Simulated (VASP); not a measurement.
# Fe (P6_3/mmc) in VASP: a series of runs

Runs on Fe. Level: PBE. Tasks: electric field gradients.

Program: VASP 6.6.1. These are calculated values, not measurements. Logs are shortened: lines on timing, memory, paths and dates and some standing lists are left out, and cuts for length are marked.

## Step 1: The cell of the first run

Symmetry: P6_3/mmc, No. 194, hexagonal system. Conventional cell: a = 2.385 Å, b = 2.385 Å, c = 3.764 Å, α = 90.00°, β = 90.00°, γ = 120.00°. Within 3.1 Å of Fe (site symmetry -6m2) lie 12 Fe at 2.33 to 2.38 Å.

This isn't the form of Fe at room conditions, which is bcc.

## Step 2: Electric field gradients, PBE (9.27 Å³/atom)

INCAR reads:

```
SYSTEM = Fe
  PREC = Accurate
  ENCUT = 510
  EDIFF = 1E-8
  ISMEAR = -1
  SIGMA = 0.08
  LREAL = .False.
  LASPH = .True.
  NELM = 120
  ALGO = Normal
  ISIF = 2
  LWAVE = .False.
  LCHARG = .False.
  GGA = PE
  LEFG = .True.
  NBANDS = 23
  GGA_COMPAT = .False.
```

KPOINTS reads:

```
regular mesh
0
Gamma
  17 17 10
  0 0 0
```

POSCAR reads:

```
Fe
1.0
    2.3848896599      0.0000000000      0.0000000000
   -1.1924448299      2.0653750307      0.0000000000
    0.0000000000      0.0000000000      3.7641728074
Fe
2
Direct
    0.3333333333      0.6666666667      0.2500000000
    0.6666666667      0.3333333333      0.7500000000
```

Potentials or basis: VASP PAW PBE potentials, release 64 (Fe_sv).

Run with:

```sh
$ cat potpaw_PBE.64/Fe_sv/POTCAR > POTCAR
$ mpirun -np 1 vasp_std > vasp.out
```

OUTCAR:

```text
SYSTEM = Fe
   PREC = Accurate
   ENCUT = 510
   EDIFF = 1E-8
   ISMEAR = -1
   LREAL = .False.
   LASPH = .True.
   NELM = 120
   ISIF = 2
   GGA = PE

 ion  position               nearest neighbor table
   1  0.333  0.667  0.250-   2 2.33   2 2.33   2 2.33   2 2.33   2 2.33   2 2.33
   2  0.667  0.333  0.750-   1 2.33   1 2.33   1 2.33   1 2.33   1 2.33   1 2.33

  LATTYP: Found a hexagonal cell.
 ALAT       =     2.3848896599
 C/A-ratio  =     1.5783425417

  Lattice vectors:

 A1 = (   2.3848896599,   0.0000000000,   0.0000000000)
 A2 = (  -1.1924448299,   2.0653750307,   0.0000000000)
 A3 = (   0.0000000000,   0.0000000000,   3.7641728074)

Analysis of symmetry for initial positions (statically):
=====================================================================
 Subroutine PRICEL returns:
 Original cell was already a primitive cell.

 Routine SETGRP: Setting up the symmetry group for a
 hexagonal supercell.

 Subroutine GETGRP returns: Found 24 space group operations
 (whereof 12 operations were pure point group operations)
 out of a pool of 24 trial point group operations.

The static configuration has the point symmetry D_3d.
 The point group associated with its full space group is D_6h.

Analysis of symmetry for dynamics (positions and initial velocities):
=====================================================================
 Subroutine PRICEL returns:
 Original cell was already a primitive cell.

 Routine SETGRP: Setting up the symmetry group for a
 hexagonal supercell.

 Subroutine GETGRP returns: Found 24 space group operations
 (whereof 12 operations were pure point group operations)
 out of a pool of 24 trial point group operations.

The dynamic configuration has the point symmetry D_3d.
 The point group associated with its full space group is D_6h.

 Subroutine INISYM returns: Found 24 space group operations
 (whereof 12 operations are pure point group operations),
 and found     1 'primitive' translations

----------------------------------------------------------------------------------------

                                     Primitive cell

  volume of cell :      18.5412

  direct lattice vectors                    reciprocal lattice vectors
     2.384889660  0.000000000  0.000000000     0.419306611  0.242086785  0.000000000
[... 115 lines left out ...]
   LEPSILON=     F    determine dielectric tensor
   LRPA    =     F    only Hartree local field effects (RPA)
 non-spin polarized calculation
  energy-cutoff  :      510.00
  volume of cell :       18.54
 maximum number of plane-waves:       506
 NGX is ok and might be reduce to    18
   NGX =  9   NGY =  9   NGZ = 13

 number of electron      31.9999992 magnetization

 Free energy of the ion-electron system (eV)
  ---------------------------------------------------
  ext. energy  EPLUGINS =         0.00000000
  ---------------------------------------------------
  free energy    TOTEN  =       -16.40108630 eV

  energy without entropy =      -16.35263372  energy(sigma->0) =      -16.37686001

 E-fermi :  15.7388     XC(G=0): -15.0635

 val. band max:       15.7363819966   @ k =   0.2941  -0.0000   0.2000
 cond. band min:      15.7404826585   @ k =   0.2941  -0.0000   0.0000
 fundamental gap:      0.0041006619
 Fermi energy:        15.7388061574

 k-point     1 :       0.0000    0.0000    0.0000
  band No.  band energies     occupation
      1     -71.6921      2.00000
      2     -71.4923      2.00000
      3     -38.1245      2.00000
      4     -37.3830      2.00000
      5     -37.3830      2.00000
      6     -37.2521      2.00000
[... 613 lines left out ...]
     22      30.0375      0.00000
     23      30.9432      0.00000

 [... further k-points ...]
[... 5 lines left out ...]
  --------------------------------------------------------------------------------------
  -------------------------------------------------------------------------------------
  Total        3.4564580      3.4564580      3.7429298      0.0000000      0.0000000      0.0000000
  in kB      298.6792834    298.6792834    323.4338749      0.0000000      0.0000000      0.0000000
  external PRESSURE =     306.9308139 kB  Pullay stress =       0.0000000 kB

 VOLUME and BASIS-vectors are now :
 -----------------------------------------------------------------------------
  energy-cutoff  :      510.00
  volume of cell :       18.54
      direct lattice vectors                 reciprocal lattice vectors
     2.384889660  0.000000000  0.000000000     0.419306611  0.242086785  0.000000000
    -1.192444830  2.065375031  0.000000000     0.000000000  0.484173569  0.000000000
     0.000000000  0.000000000  3.764172807     0.000000000  0.000000000  0.265662617

 POSITION                                       TOTAL-FORCE (eV/Angst)
 -----------------------------------------------------------------------------------
     -0.00000      1.37692      0.94104         0.000000     -0.000000      0.000000
      1.19244      0.68846      2.82313        -0.000000      0.000000      0.000000
 -----------------------------------------------------------------------------------
    total drift:                               -0.000000      0.000000     -0.000000

  FREE ENERGIE OF THE ION-ELECTRON SYSTEM (eV)
  ---------------------------------------------------
  free  energy   TOTEN  =       -16.4010863012 eV

  energy  without entropy=      -16.3526337212  energy(sigma->0) =      -16.37686001

 Electric field gradients (V/A^2)
---------------------------------------------------------------------
 ion       V_xx      V_yy      V_zz      V_xy      V_xz      V_yz
---------------------------------------------------------------------
   1       2.840     2.831    -5.670    -0.008     0.000    -0.000
   2       2.840     2.831    -5.670    -0.008    -0.000     0.000
---------------------------------------------------------------------

 Electric field gradients after diagonalization (V/A^2)
 (convention: |V_zz| > |V_xx| > |V_yy|)
----------------------------------------------------------------------
 ion       V_xx      V_yy      V_zz     asymmetry (V_yy - V_xx)/ V_zz
----------------------------------------------------------------------
   1       2.844     2.826    -5.670       0.003
   2       2.844     2.826    -5.670       0.003
----------------------------------------------------------------------

           NMR quadrupolar parameters

 Cq : quadrupolar parameter    Cq=e*Q*V_zz/h
 eta: asymmetry parameters     (V_yy - V_xx)/ V_zz
 Q  : nuclear electric quadrupole moment in mb (millibarn)
----------------------------------------------------------------------
 ion       Cq(MHz)       eta       Q (mb)
----------------------------------------------------------------------
   1      -0.014       0.003       1.000
   2      -0.014       0.003       1.000
----------------------------------------------------------------------
```

OSZICAR:

```text
N       E                     dE             d eps       ncg     rms          rms(c)
DAV:   1     0.643593020541E+03    0.64359E+03   -0.19656E+04  9259   0.243E+03
DAV:   2     0.212783922265E+02   -0.62231E+03   -0.60251E+03  9115   0.806E+02
DAV:   3    -0.183979623469E+02   -0.39676E+02   -0.38621E+02 10326   0.252E+02
DAV:   4    -0.193817665388E+02   -0.98380E+00   -0.98263E+00 10902   0.502E+01
DAV:   5    -0.194165428169E+02   -0.34776E-01   -0.34776E-01 10554   0.898E+00    0.194E+01
DAV:   6    -0.167001196328E+02    0.27164E+01   -0.15678E+01  9613   0.794E+01    0.549E+00
DAV:   7    -0.164296954901E+02    0.27042E+00   -0.16499E+00 10452   0.279E+01    0.120E+00
DAV:   8    -0.164069387967E+02    0.22757E-01   -0.32702E-02 12009   0.301E+00    0.526E-01
DAV:   9    -0.164010985657E+02    0.58402E-02   -0.10827E-02 10620   0.227E+00    0.101E-01
DAV:  10    -0.164010791931E+02    0.19373E-04   -0.34245E-04 11167   0.330E-01    0.474E-02
DAV:  11    -0.164010866936E+02   -0.75004E-05   -0.26163E-05 11716   0.791E-02    0.120E-02
DAV:  12    -0.164010863701E+02    0.32349E-06   -0.66913E-06 11096   0.499E-02    0.283E-03
DAV:  13    -0.164010863048E+02    0.65274E-07   -0.28722E-07 10848   0.967E-03    0.645E-04
DAV:  14    -0.164010863012E+02    0.36371E-08   -0.10103E-08  7079   0.143E-03
   1 F= -.16401086E+02 E0= -.16376860E+02  d E =-.484526E-01
```

stdout:

```text
POSCAR found type information on POSCAR Fe
 POSCAR found :  1 types and       2 ions
 scaLAPACK will be used
 LDA part: xc-table for (Slater+PW92), standard interpolation
 POSCAR, INCAR and KPOINTS ok, starting setup
 FFT: planning ... GRIDC
 FFT: planning ... GRID_SOFT
 FFT: planning ... GRID
 WAVECAR not read
 entering main loop
ion   1

ion   2
```

Wall time 45 s (1 thread of Intel Xeon Platinum 8488C (Sapphire Rapids), shared host); peak memory 0.17 GiB.

Results:

```
Free energy                             : -16.4011 eV
Pressure                                : 30.7 GPa
Band gap on the k mesh                  : zero (bands 16 and 17 overlap by 2.12 eV)
Largest electric field gradient by atom : Fe -5.7 V/Å²
```

Electric field gradients, principal values (V/Å²):
| atom | least | middle | greatest (by size) |
| --- | --- | --- | --- |
| 1 Fe | 2.826 | 2.844 | -5.670 |
| 2 Fe | 2.826 | 2.844 | -5.670 |

Caveat: the cell stands under pressure; without QUAD_EFG the Cq values of the log hold for a quadrupole moment of 1 mb, not for the nuclei; the run has no spin polarisation. Spin polarisation is off, so any magnetic state and its effect on volume and gap are missing.

## Step 3: Electric field gradients, PBE (zz strain of -2 %)

INCAR reads:

```
SYSTEM = Fe
  ALGO = Normal
  EDIFF = 1E-8
  ENCUT = 510
  GGA = PE
  GGA_COMPAT = .FALSE.
  ISIF = 2
  ISMEAR = -1
  LASPH = .TRUE.
  LCHARG = .FALSE.
  LEFG = .TRUE.
  LREAL = .FALSE.
  LWAVE = .FALSE.
  NBANDS = 23
  NELM = 120
  PREC = Accurate
  SIGMA = 0.08
```

KPOINTS reads:

```
k-points
0
G
  17 17 10
  0 0 0
```

POSCAR reads:

```
Fe
1.0
    2.4341575853      0.0000000000      0.0000000000
   -1.2170787927      2.1080423057      0.0000000000
    0.0000000000      0.0000000000      3.7650957806
Fe
2
Direct
    0.3333333333      0.6666666667      0.2500000000
    0.6666666667      0.3333333333      0.7500000000
```

Potentials or basis: VASP PAW PBE potentials, release 64 (Fe_sv).

Run with:

```sh
$ cat potpaw_PBE.64/Fe_sv/POTCAR > POTCAR
$ mpirun -np 1 vasp_std > vasp.out
```

OUTCAR:

```text
SYSTEM = Fe
   EDIFF = 1E-8
   ENCUT = 510
   GGA = PE
   ISIF = 2
   ISMEAR = -1
   LASPH = .TRUE.
   LREAL = .FALSE.
   NELM = 120
   PREC = Accurate

 ion  position               nearest neighbor table
   1  0.333  0.667  0.250-   2 2.35   2 2.35   2 2.35   2 2.35   2 2.35   2 2.35
   2  0.667  0.333  0.750-   1 2.35   1 2.35   1 2.35   1 2.35   1 2.35   1 2.35

  LATTYP: Found a hexagonal cell.
 ALAT       =     2.4341575853
 C/A-ratio  =     1.5467756908

  Lattice vectors:

 A1 = (   2.4341575853,   0.0000000000,   0.0000000000)
 A2 = (  -1.2170787927,   2.1080423057,   0.0000000000)
 A3 = (   0.0000000000,   0.0000000000,   3.7650957806)

Analysis of symmetry for initial positions (statically):
=====================================================================
 Subroutine PRICEL returns:
 Original cell was already a primitive cell.

 Routine SETGRP: Setting up the symmetry group for a
 hexagonal supercell.

 Subroutine GETGRP returns: Found 24 space group operations
 (whereof 12 operations were pure point group operations)
 out of a pool of 24 trial point group operations.

The static configuration has the point symmetry D_3d.
 The point group associated with its full space group is D_6h.

Analysis of symmetry for dynamics (positions and initial velocities):
=====================================================================
 Subroutine PRICEL returns:
 Original cell was already a primitive cell.

 Routine SETGRP: Setting up the symmetry group for a
 hexagonal supercell.

 Subroutine GETGRP returns: Found 24 space group operations
 (whereof 12 operations were pure point group operations)
[... 151 lines left out ...]
 E-fermi :  14.9404     XC(G=0): -14.7896

 val. band max:       14.9237490853   @ k =   0.1176   0.1176   0.3000
 cond. band min:      14.9431991960   @ k =   0.3529   0.2353   0.3000
 fundamental gap:      0.0194501107
 Fermi energy:        14.9403755577

 k-point     1 :       0.0000    0.0000    0.0000
  band No.  band energies     occupation
      1     -72.4186      2.00000
      2     -72.2364      2.00000
      3     -38.8240      2.00000
      4     -38.1703      2.00000
      5     -38.1703      2.00000
      6     -38.0415      2.00000
[... 613 lines left out ...]
     22      28.5534      0.00000
     23      29.3857      0.00000

 [... further k-points ...]
[... 5 lines left out ...]
  --------------------------------------------------------------------------------------
  -------------------------------------------------------------------------------------
  Total        1.2690166      1.2690166      2.7609737     -0.0000000      0.0000000     -0.0000000
  in kB      105.2383052    105.2383052    228.9648450     -0.0000000      0.0000000     -0.0000000
  external PRESSURE =     146.4804851 kB  Pullay stress =       0.0000000 kB

 VOLUME and BASIS-vectors are now :
 -----------------------------------------------------------------------------
  energy-cutoff  :      510.00
  volume of cell :       19.32
      direct lattice vectors                 reciprocal lattice vectors
     2.434157585  0.000000000  0.000000000     0.410819746  0.237186891  0.000000000
    -1.217078793  2.108042306  0.000000000     0.000000000  0.474373781  0.000000000
     0.000000000  0.000000000  3.765095781     0.000000000  0.000000000  0.265597493

 POSITION                                       TOTAL-FORCE (eV/Angst)
 -----------------------------------------------------------------------------------
     -0.00000      1.40536      0.94127         0.000000     -0.000000      0.000000
      1.21708      0.70268      2.82382        -0.000000      0.000000      0.000000
 -----------------------------------------------------------------------------------
    total drift:                                0.000000     -0.000000      0.000000

  FREE ENERGIE OF THE ION-ELECTRON SYSTEM (eV)
  ---------------------------------------------------
  free  energy   TOTEN  =       -16.5136256075 eV

  energy  without entropy=      -16.4629425378  energy(sigma->0) =      -16.48828407

 Electric field gradients (V/A^2)
---------------------------------------------------------------------
 ion       V_xx      V_yy      V_zz      V_xy      V_xz      V_yz
---------------------------------------------------------------------
   1       4.364     4.351    -8.716    -0.012     0.000    -0.000
   2       4.364     4.351    -8.716    -0.012    -0.000     0.000
---------------------------------------------------------------------

 Electric field gradients after diagonalization (V/A^2)
 (convention: |V_zz| > |V_xx| > |V_yy|)
----------------------------------------------------------------------
 ion       V_xx      V_yy      V_zz     asymmetry (V_yy - V_xx)/ V_zz
----------------------------------------------------------------------
   1       4.371     4.344    -8.716       0.003
   2       4.371     4.344    -8.716       0.003
----------------------------------------------------------------------

           NMR quadrupolar parameters

 Cq : quadrupolar parameter    Cq=e*Q*V_zz/h
 eta: asymmetry parameters     (V_yy - V_xx)/ V_zz
 Q  : nuclear electric quadrupole moment in mb (millibarn)
----------------------------------------------------------------------
 ion       Cq(MHz)       eta       Q (mb)
----------------------------------------------------------------------
   1      -0.021       0.003       1.000
   2      -0.021       0.003       1.000
----------------------------------------------------------------------
```

OSZICAR:

```text
N       E                     dE             d eps       ncg     rms          rms(c)
DAV:   1     0.644562700652E+03    0.64456E+03   -0.19670E+04  9246   0.240E+03
DAV:   2     0.214619024373E+02   -0.62310E+03   -0.60384E+03  9115   0.803E+02
DAV:   3    -0.185662579530E+02   -0.40028E+02   -0.39006E+02 10466   0.252E+02
DAV:   4    -0.195760371325E+02   -0.10098E+01   -0.10089E+01 10760   0.508E+01
DAV:   5    -0.196118104997E+02   -0.35773E-01   -0.35773E-01 10660   0.910E+00    0.186E+01
DAV:   6    -0.168712677040E+02    0.27405E+01   -0.16888E+01  9525   0.813E+01    0.624E+00
DAV:   7    -0.165425276096E+02    0.32874E+00   -0.19181E+00 10256   0.298E+01    0.115E+00
DAV:   8    -0.165203188286E+02    0.22209E-01   -0.33710E-02 12028   0.301E+00    0.572E-01
DAV:   9    -0.165136394091E+02    0.66794E-02   -0.11721E-02 10621   0.234E+00    0.112E-01
DAV:  10    -0.165136183425E+02    0.21067E-04   -0.36110E-04 11082   0.336E-01    0.543E-02
DAV:  11    -0.165136260208E+02   -0.76782E-05   -0.27071E-05 11717   0.796E-02    0.113E-02
DAV:  12    -0.165136256622E+02    0.35858E-06   -0.61688E-06 11246   0.475E-02    0.311E-03
DAV:  13    -0.165136256157E+02    0.46490E-07   -0.25379E-07 10801   0.902E-03    0.796E-04
DAV:  14    -0.165136256075E+02    0.82409E-08   -0.87006E-09  6876   0.132E-03
   1 F= -.16513626E+02 E0= -.16488284E+02  d E =-.506831E-01
```

Wall time 60 s (1 thread of Intel Xeon Platinum 8259CL at 2.50GHz (Skylake/Cascade Lake), shared host); peak memory 0.18 GiB.

What came out:

```
Free energy                             : -16.5136 eV
Pressure                                : 14.6 GPa
Band gap on the k mesh                  : zero (bands 16 and 17 overlap by 1.94 eV)
Largest electric field gradient by atom : Fe -8.7 V/Å²
```

Electric field gradients, principal values (V/Å²):
| atom | least | middle | greatest (by size) |
| --- | --- | --- | --- |
| 1 Fe | 4.344 | 4.371 | -8.716 |
| 2 Fe | 4.344 | 4.371 | -8.716 |

Caveat: the cell differs from its parent crystal (zz strain of -2 %); the stress differs along the axes, from 11 to 23 GPa; without QUAD_EFG the Cq values of the log hold for a quadrupole moment of 1 mb, not for the nuclei; the run has no spin polarisation. Spin polarisation is off, so any magnetic state and its effect on volume and gap are missing.
